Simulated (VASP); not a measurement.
# Bi2Te2O (I4/mmm) in VASP: single point with PBE

Aim: the single point of Bi2Te2O with PBE.

Everything below comes from runs of VASP 6.6.1. Logs are shortened: lines on timing, memory, paths and dates and some standing lists are left out, and cuts for length are marked.

### Step 1. The cell of the first run

Symmetry: I4/mmm, No. 139, tetragonal system. The conventional cell has a = 4.441 Å, b = 4.441 Å, c = 16.624 Å, α = 90.00°, β = 90.00°, γ = 90.00°. Bi (site symmetry 4mm) has 1 O at 2.08 Å within 2.7 Å. Te (site symmetry 4mm) has 5 Bi at 3.19 to 3.58 Å and 4 O at 4.11 Å and 8 Te at 4.34 to 4.44 Å within 4.5 Å. O (site symmetry 4/mmm) has 2 Bi at 2.08 Å within 2.7 Å.

### Step 2. Single point, PBE

Input file INCAR:

```
  PREC = Accurate
  ENCUT = 520
  EDIFF = 1E-7
  ISMEAR = 0
  SIGMA = 0.1
  LREAL = F
  LASPH = T
  NELM = 100
  ALGO = Normal
  ISIF = 2
  LWAVE = F
  LCHARG = T
  GGA = PE
  LELF = T
  LVHAR = T
  NBANDS = 59
```

Input file KPOINTS:

```
regular mesh
0
Gamma
  2 2 2
```

Input file POSCAR:

```
Bi2Te2O
1.0
   -4.4407161977      4.4407161977      0.0000000000
    4.4407161977      4.4407161977      0.0000000000
    2.2203580989     -2.2203580989     -8.3121160172
Bi Te O
4 4 2
Direct
    0.1248986230      1.0000000000      0.2497972460
    0.6248986230      0.5000000000      0.2497972460
    0.3751013770      0.5000000000      0.7502027540
    0.8751013770      1.0000000000      0.7502027540
    0.3400774870      0.0000000000      0.6801549740
    0.8400774870      0.5000000000      0.6801549740
    0.6599225130      0.0000000000      0.3198450260
    0.1599225130      0.5000000000      0.3198450260
    0.0000000000      0.0000000000      0.0000000000
    0.5000000000      0.5000000000      0.0000000000
```

Potentials or basis: VASP PAW PBE potentials, release 64 (Bi_d, Te, O).

The run is started by

```sh
cat potpaw_PBE.64/Bi_d/POTCAR potpaw_PBE.64/Te/POTCAR potpaw_PBE.64/O/POTCAR > POTCAR
mpirun -np 1 vasp_std > vasp.out
```

OUTCAR:

```text
PREC = Accurate
   ENCUT = 520
   EDIFF = 1E-7
   ISMEAR = 0
   LREAL = F
   LASPH = T
   NELM = 100
   ISIF = 2
   GGA = PE

 ion  position               nearest neighbor table
   1  0.125  0.000  0.250-   9 2.08   7 3.19   8 3.19   8 3.19   7 3.19   5 3.58
   2  0.625  0.500  0.250-  10 2.08   8 3.19   7 3.19   7 3.19   8 3.19   6 3.58
   3  0.375  0.500  0.750-  10 2.08   6 3.19   5 3.19   5 3.19   6 3.19   8 3.58
   4  0.875  0.000  0.750-   9 2.08   5 3.19   6 3.19   6 3.19   5 3.19   7 3.58
   5  0.340  0.000  0.680-   4 3.19   3 3.19   3 3.19   4 3.19   1 3.58
   6  0.840  0.500  0.680-   3 3.19   4 3.19   4 3.19   3 3.19   2 3.58
   7  0.660  0.000  0.320-   1 3.19   2 3.19   2 3.19   1 3.19   4 3.58
   8  0.160  0.500  0.320-   2 3.19   1 3.19   1 3.19   2 3.19   3 3.58
   9  0.000  0.000  0.000-   1 2.08   4 2.08
  10  0.500  0.500  0.000-   2 2.08   3 2.08

  LATTYP: Found a base centered orthorhombic cell.
 ALAT       =     6.2801210734
 B/A-ratio  =     2.6471196717
 C/A-ratio  =     1.0000000000

  Lattice vectors:

 A1 = (   2.2203580988,  -2.2203580988,   8.3121160172)
 A2 = (   2.2203580989,  -2.2203580989,  -8.3121160172)
 A3 = (   4.4407161977,   4.4407161977,   0.0000000000)

Analysis of symmetry for initial positions (statically):
=====================================================================
 Subroutine PRICEL returns following result:

  LATTYP: Found a body centered tetragonal cell.
 ALAT       =     4.4407161977
 C/A-ratio  =     3.7435925410

  Lattice vectors:

 A1 = (  -2.2203580989,  -2.2203580988,   8.3121160172)
 A2 = (   2.2203580988,   2.2203580989,   8.3121160172)
 A3 = (  -2.2203580988,   2.2203580988,  -8.3121160172)

   2 primitive cells build up your supercell.

 Routine SETGRP: Setting up the symmetry group for a
 base centered orthorhombic supercell.

 Subroutine GETGRP returns: Found  8 space group operations
 (whereof  8 operations were pure point group operations)
 out of a pool of  8 trial point group operations.

The static configuration has the point symmetry D_2h.

Analysis of symmetry for dynamics (positions and initial velocities):
=====================================================================
 Subroutine PRICEL returns following result:

  LATTYP: Found a body centered tetragonal cell.
 ALAT       =     4.4407161977
 C/A-ratio  =     3.7435925410

[... 107 lines left out ...]
   NFREE  =      0    steps in history (QN), initial steepest desc. (CG)
   ISIF   =      2    stress and relaxation
   ISYM   =      2    0-nonsym 1-usesym 2-fastsym
   POTIM  = 0.5000    time-step for ionic-motion
   TEBEG  =    0.0;   TEEND  =   0.0 temperature during run
   PSTRESS=    0.0 pullay stress
   NELECT =      96.0000    total number of electrons
   NUPDOWN=      -1.0000    fix difference up-down
   EMIN   =  10.00;   EMAX   =-10.00  energy-range for DOS
   EFERMI =   0.00;   METHOD = LEGACY
   ISMEAR =     0;   SIGMA  =   0.10  broadening in eV -4-tet -1-fermi 0-gaus
   EFERMI_NEDOS =   21; number of points for ismear=-14 and -15
   IALGO  =     38    algorithm
   IMIX   =      4    mixing-type and parameters
     AMIX     =   0.40;   BMIX     =  1.00
     AMIX_MAG =   1.60;   BMIX_MAG =  1.00
  volume/ion in A,a.u.               =      32.78       221.23
  Fermi-wavevector in a.u.,A,eV,Ry     =   1.087133  2.054384 16.080158  1.181858
  Thomas-Fermi vector in A             =   2.223286
   LORBIT       =      0    0 simple, 1 ext, 2 COOP (PROOUT), +10 PAW based schemes
   GGA     = PE    functional components
   LHFCALC =     F    Hartree Fock is set to
   AEXX    =    0.0000 exact exchange contribution
   IVDW    =     0    specifies the selected vdW correction
   LEPSILON=     F    determine dielectric tensor
   LRPA    =     F    only Hartree local field effects (RPA)
 non-spin polarized calculation
 Gauss-broadening in eV      SIGMA  =   0.10
  energy-cutoff  :      520.00
  volume of cell :      327.83
 maximum number of plane-waves:      8860
 NGX is ok and might be reduce to    48
   NGX = 23   NGY = 23   NGZ = 33

 number of electron      95.9999991 magnetization

 Free energy of the ion-electron system (eV)
  ---------------------------------------------------
  ext. energy  EPLUGINS =         0.00000000
  ---------------------------------------------------
  free energy    TOTEN  =       -40.18871815 eV

  energy without entropy =      -40.18489331  energy(sigma->0) =      -40.18680573

 E-fermi :   4.3959     XC(G=0):  -8.6991

 val. band max:        4.2766284319   @ k =   0.0000   0.0000   0.0000
 cond. band min:       4.5567223525   @ k =   0.5000   0.5000   0.0000
 fundamental gap:      0.2800939206
 Fermi energy:         4.3958838967

 k-point     1 :       0.0000    0.0000    0.0000
  band No.  band energies     occupation
      1     -19.0683      2.00000
      2     -19.0622      2.00000
      3     -18.9022      2.00000
      4     -18.9020      2.00000
      5     -18.8967      2.00000
      6     -18.8967      2.00000
[... 361 lines left out ...]
     58       8.3344      0.00000
     59       9.4346      0.00000

------------------------ aborting loop because EDIFF is reached ----------------------------------------

  FORCE on cell =-STRESS in cart. coord.  units (eV):
  Direction    XX          YY          ZZ          XY          YZ          ZX
  --------------------------------------------------------------------------------------
  -------------------------------------------------------------------------------------
  Total        3.5019836      3.5019836      0.3551886     -0.1501775      0.0000000     -0.0000000
  in kB       17.1150063     17.1150063      1.7358891     -0.7339521      0.0000000     -0.0000000
  external PRESSURE =      11.9886339 kB  Pullay stress =       0.0000000 kB

 VOLUME and BASIS-vectors are now :
 -----------------------------------------------------------------------------
  energy-cutoff  :      520.00
  volume of cell :      327.83
      direct lattice vectors                 reciprocal lattice vectors
    -4.440716198  4.440716198  0.000000000    -0.112594450  0.112594450 -0.060153155
     4.440716198  4.440716198  0.000000000     0.112594450  0.112594450  0.000000000
     2.220358099 -2.220358099 -8.312116017     0.000000000  0.000000000 -0.120306309

 POSITION                                       TOTAL-FORCE (eV/Angst)
 -----------------------------------------------------------------------------------
      0.00000     -0.00000     -2.07634        -0.000000      0.000000      0.209337
      0.00000      4.44072     -2.07634        -0.000000      0.000000      0.209337
      2.22036      2.22036     -6.23577         0.000000     -0.000000     -0.209337
     -2.22036      2.22036     -6.23577         0.000000     -0.000000     -0.209337
      0.00000     -0.00000     -5.65353        -0.000000      0.000000      0.634177
      0.00000      4.44072     -5.65353        -0.000000      0.000000      0.634177
     -2.22036      2.22036     -2.65859         0.000000     -0.000000     -0.634177
      2.22036      2.22036     -2.65859         0.000000     -0.000000     -0.634177
      0.00000      0.00000      0.00000        -0.000000      0.000000     -0.000000
      0.00000      4.44072      0.00000        -0.000000     -0.000000      0.000000
 -----------------------------------------------------------------------------------
    total drift:                               -0.000000     -0.000000     -0.000000

  FREE ENERGIE OF THE ION-ELECTRON SYSTEM (eV)
  ---------------------------------------------------
  free  energy   TOTEN  =       -40.1887181524 eV

  energy  without entropy=      -40.1848933079  energy(sigma->0) =      -40.18680573
```

stdout:

```text
POSCAR found type information on POSCAR BiTeO
 POSCAR found :  3 types and      10 ions
 scaLAPACK will be used
 LDA part: xc-table for (Slater+PW92), standard interpolation
 POSCAR, INCAR and KPOINTS ok, starting setup
 FFT: planning ... GRIDC
 FFT: planning ... GRID_SOFT
 FFT: planning ... GRID
 WAVECAR not read
 entering main loop
```

Wall time 3.2 min (1 thread of Intel Xeon Platinum 8488C (Sapphire Rapids), shared host); peak memory 0.44 GiB.

What came out:

| Property | Result |
| --- | --- |
| Free energy | -40.1887 eV |
| Pressure | 1.2 GPa |
| Largest force | 0.634 eV/Å |
| Band gap on the k mesh | 0.28 eV |

Forces on the atoms (eV/Å):
```
Bi   0.000  0.000  0.209
Bi   0.000  0.000  0.209
Bi   0.000  0.000 -0.209
Bi   0.000  0.000 -0.209
Te   0.000  0.000  0.634
Te   0.000  0.000  0.634
Te   0.000  0.000 -0.634
Te   0.000  0.000 -0.634
O    0.000  0.000  0.000
O    0.000  0.000  0.000
```

Levels at points of the mesh, in eV from the valence-band top:
```csv
k point,band 45,band 46,band 47,band 48,band 49,band 50,band 51,band 52
"(0.00, 0.00, 0.00)",-1.31,-1.11,-0.52,0.00,2.71,3.31,3.64,3.68
"(0.50, 0.00, 0.00)",-0.63,-0.63,-0.39,-0.39,1.12,1.12,1.73,1.73
"(0.00, 0.50, 0.00)",-0.78,-0.78,-0.32,-0.32,1.08,1.08,1.85,1.85
"(0.50, 0.50, 0.00)",-0.66,-0.66,-0.20,-0.20,0.28,0.28,0.71,0.71
"(0.00, 0.00, 0.50)",-1.65,-1.11,-0.52,-0.49,1.76,2.71,3.31,3.55
"(0.00, 0.50, 0.50)",-0.71,-0.71,-0.47,-0.47,1.26,1.26,1.46,1.46
```

Caveat: the k points lie up to 0.53 Å⁻¹ apart; spin-orbit coupling is left out, which moves the levels of the heavy elements. A k mesh can miss the band edges.
